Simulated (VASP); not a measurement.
# Nd3BeCl (P4/mmm) in VASP: relaxation of cell and atoms with PBE

Aim: the relaxation of cell and atoms of Nd3BeCl with PBE.

All numbers are computed with VASP 6.6.1; they aren't measurements. Logs are shortened: lines on timing, memory, paths and dates and some standing lists are left out, and cuts for length are marked.

## Step 1: The cell of the first run

The structure is tetragonal, space group P4/mmm (No. 123). Conventional cell: a = 5.652 Å, b = 5.652 Å, c = 5.529 Å, α = 90.00°, β = 90.00°, γ = 90.00°. Nd (site symmetry mmm) has 2 Be at 2.83 Å and 2 Cl at 2.83 Å within 3.7 Å. Nd (site symmetry 4/mmm) has 2 Be at 2.76 Å within 3.6 Å. Be (site symmetry 4/mmm) has 6 Nd at 2.76 to 2.83 Å within 3.6 Å. Within 3.7 Å of Cl (site symmetry 4/mmm) lie 4 Nd at 2.83 Å.

The cell was generated, and may not be a known phase.

## Step 2: Relaxation of cell and atoms, PBE

Input file INCAR:

```
PREC = Accurate
ENCUT = 600
EDIFF = 1E-7
ISMEAR = 0
SIGMA = 0.1
LREAL = F
LASPH = T
NELM = 200
ALGO = Normal
ISIF = 3
LWAVE = F
LCHARG = F
GGA = PE
IBRION = 2
NSW = 100
EDIFFG = -0.01
GGA_COMPAT = F
NELMIN = 4
LMAXMIX = 6
```

Input file KPOINTS:

```
regular mesh
0
Gamma
  8 8 8
```

Input file POSCAR:

```
Nd3BeCl
1.0
    5.6524805184      0.0000000000      0.0000000000
    0.0000000000      5.6524805184      0.0000000000
    0.0000000000      0.0000000000      5.5291841019
Nd Be Cl
3 1 1
Direct
    0.5000000000      0.0000000000      0.5000000000
    0.0000000000      0.5000000000      0.5000000000
    0.5000000000      0.5000000000      0.0000000000
    0.5000000000      0.5000000000      0.5000000000
    0.0000000000      0.0000000000      0.5000000000
```

Potentials or basis: VASP PAW PBE potentials, release 64 (Nd_3, Be, Cl), 4f in core.

Started as:

```console
cat potpaw_PBE.64/Nd_3/POTCAR potpaw_PBE.64/Be/POTCAR potpaw_PBE.64/Cl/POTCAR > POTCAR
mpirun -np 1 vasp_std > vasp.out
```

OUTCAR:

```text
PREC = Accurate
   ENCUT = 600
   EDIFF = 1E-7
   ISMEAR = 0
   LREAL = F
   LASPH = T
   NELM = 200
   ISIF = 3
   GGA = PE
   IBRION = 2
   NSW = 100
   EDIFFG = -0.01
   NELMIN = 4

 ion  position               nearest neighbor table
   1  0.500  0.000  0.500-   4 2.83   5 2.83   4 2.83   5 2.83
   2  0.000  0.500  0.500-   4 2.83   5 2.83   5 2.83   4 2.83
   3  0.500  0.500  0.000-   4 2.76   4 2.76
   4  0.500  0.500  0.500-   3 2.76   3 2.76   1 2.83   2 2.83   1 2.83   2 2.83
   5  0.000  0.000  0.500-   1 2.83   2 2.83   2 2.83   1 2.83

  LATTYP: Found a simple tetragonal cell.
 ALAT       =     5.6524805184
 C/A-ratio  =     0.9781872019

  Lattice vectors:

 A1 = (   5.6524805184,   0.0000000000,   0.0000000000)
 A2 = (   0.0000000000,   5.6524805184,   0.0000000000)
 A3 = (   0.0000000000,   0.0000000000,   5.5291841019)

Analysis of symmetry for initial positions (statically):
=====================================================================
 Subroutine PRICEL returns:
 Original cell was already a primitive cell.

 Routine SETGRP: Setting up the symmetry group for a
 simple tetragonal supercell.

 Subroutine GETGRP returns: Found 16 space group operations
 (whereof 16 operations were pure point group operations)
 out of a pool of 16 trial point group operations.

The static configuration has the point symmetry D_4h.

Analysis of symmetry for dynamics (positions and initial velocities):
=====================================================================
 Subroutine PRICEL returns:
 Original cell was already a primitive cell.

 Routine SETGRP: Setting up the symmetry group for a
 simple tetragonal supercell.

 Subroutine GETGRP returns: Found 16 space group operations
 (whereof 16 operations were pure point group operations)
 out of a pool of 16 trial point group operations.

The dynamic configuration has the point symmetry D_4h.

 Subroutine INISYM returns: Found 16 space group operations
 (whereof 16 operations are pure point group operations),
 and found     1 'primitive' translations

[... 160 lines left out ...]
  external PRESSURE =       1.0497364 kB  Pullay stress =       0.0000000 kB

 VOLUME and BASIS-vectors are now :
 -----------------------------------------------------------------------------
  energy-cutoff  :      600.00
  volume of cell :      176.66
      direct lattice vectors                 reciprocal lattice vectors
     5.652480518  0.000000000  0.000000000     0.176913480  0.000000000  0.000000000
     0.000000000  5.652480518  0.000000000     0.000000000  0.176913480  0.000000000
     0.000000000  0.000000000  5.529184102     0.000000000  0.000000000  0.180858510

 POSITION                                       TOTAL-FORCE (eV/Angst)
 -----------------------------------------------------------------------------------
      2.82624      0.00000      2.76459         0.000000      0.000000      0.000000
      0.00000      2.82624      2.76459         0.000000      0.000000      0.000000
      2.82624      2.82624      0.00000         0.000000      0.000000      0.000000
      2.82624      2.82624      2.76459         0.000000      0.000000      0.000000
      0.00000      0.00000      2.76459         0.000000      0.000000      0.000000
 -----------------------------------------------------------------------------------
    total drift:                                0.000000     -0.000000     -0.000000

  FREE ENERGIE OF THE ION-ELECTRON SYSTEM (eV)
  ---------------------------------------------------
  free  energy   TOTEN  =       -20.7040760024 eV

  energy  without entropy=      -20.6768625514  energy(sigma->0) =      -20.69046928

--------------------------------------- Ionic step        2  -------------------------------------------

 number of electron      42.0000001 magnetization

 Free energy of the ion-electron system (eV)
  ---------------------------------------------------
  ext. energy  EPLUGINS =         0.00000000
  ---------------------------------------------------
  free energy    TOTEN  =       -20.70426588 eV

  energy without entropy =      -20.67696542  energy(sigma->0) =      -20.69061565

 E-fermi :   2.4468     XC(G=0):  -8.3140

 val. band max:        2.4321614062   @ k =   0.0000   0.0000   0.5000
 cond. band min:       2.4473663827   @ k =   0.5000   0.2500   0.1250
 fundamental gap:      0.0152049765
 Fermi energy:         2.4467885247

 k-point     1 :       0.0000    0.0000    0.0000
  band No.  band energies     occupation
      1     -35.9098      2.00000
      2     -35.8294      2.00000
      3     -35.8052      2.00000
      4     -17.2535      2.00000
      5     -17.2535      2.00000
      6     -17.1551      2.00000
[... 661 lines left out ...]
     24       3.1319      0.00000
     25       3.4993      0.00000

 [... further k-points ...]

------------------------ aborting loop because EDIFF is reached ----------------------------------------

  FORCE on cell =-STRESS in cart. coord.  units (eV):
  Direction    XX          YY          ZZ          XY          YZ          ZX
  --------------------------------------------------------------------------------------
  -------------------------------------------------------------------------------------
  Total       -0.0344716     -0.0344716     -0.0181144      0.0000000      0.0000000      0.0000000
  in kB       -0.3115870     -0.3115870     -0.1637352      0.0000000      0.0000000      0.0000000
  external PRESSURE =      -0.2623031 kB  Pullay stress =       0.0000000 kB

 VOLUME and BASIS-vectors are now :
 -----------------------------------------------------------------------------
  energy-cutoff  :      600.00
  volume of cell :      177.25
      direct lattice vectors                 reciprocal lattice vectors
     5.661187295  0.000000000  0.000000000     0.176641391  0.000000000  0.000000000
     0.000000000  5.661187295  0.000000000     0.000000000  0.176641391 -0.000000000
     0.000000000  0.000000000  5.530675138     0.000000000 -0.000000000  0.180809752

 POSITION                                       TOTAL-FORCE (eV/Angst)
 -----------------------------------------------------------------------------------
      2.83059      0.00000      2.76534         0.000000      0.000000      0.000000
      0.00000      2.83059      2.76534         0.000000     -0.000000      0.000000
      2.83059      2.83059      0.00000         0.000000     -0.000000      0.000000
      2.83059      2.83059      2.76534         0.000000      0.000000      0.000000
      0.00000      0.00000      2.76534         0.000000      0.000000      0.000000
 -----------------------------------------------------------------------------------
    total drift:                                0.000000     -0.000000     -0.000000

  FREE ENERGIE OF THE ION-ELECTRON SYSTEM (eV)
  ---------------------------------------------------
  free  energy   TOTEN  =       -20.7042658807 eV

  energy  without entropy=      -20.6769654152  energy(sigma->0) =      -20.69061565

 reached required accuracy - stopping structural energy minimisation
```

It took 5.3 min on 1 thread of Intel Xeon 6975P-C (Granite Rapids), shared host; peak memory 0.58 GiB.

What came out:

```yaml
Free_energy: -20.7043 eV
Relaxed_volume: 35.45 Å³/atom
Relaxed_cell: a = 5.661 Å, b = 5.661 Å, c = 5.531 Å, α = 90.00°, β = 90.00°, γ = 90.00°
Space_group_after_relaxing_to_0.1_Å: P4/mmm (No. 123)
Energy_gained_by_relaxing: 0.0 meV/atom
Ionic_steps: 2
Pressure_after_relaxing: 0.0 GPa
Band_gap_on_the_k_mesh: zero (bands 21 and 22 overlap by 0.78 eV)
```

The path:
```tsv
step	energy change (eV)	largest force (eV/Å)	pressure (GPa)	volume (Å³)
1	0.0000	0.0000	0.10	176.66
2	-0.0002	0.0000	-0.03	177.25
```

Final structure:
```
Nd Be Cl
1.0
     5.66119    0.00000    0.00000
     0.00000    5.66119    0.00000
     0.00000    0.00000    5.53068
Nd Be Cl
3 1 1
Direct
  0.50000 0.00000 0.50000
  0.00000 0.50000 0.50000
  0.50000 0.50000 0.00000
  0.50000 0.50000 0.50000
  0.00000 0.00000 0.50000
```

Caveat: spin-orbit coupling is left out, which moves the levels of the heavy elements; the 4f electrons are frozen in the core, so they carry no moment and show no levels; the run has no spin polarisation. Spin polarisation is off, so any magnetic state and its effect on volume and gap are missing.
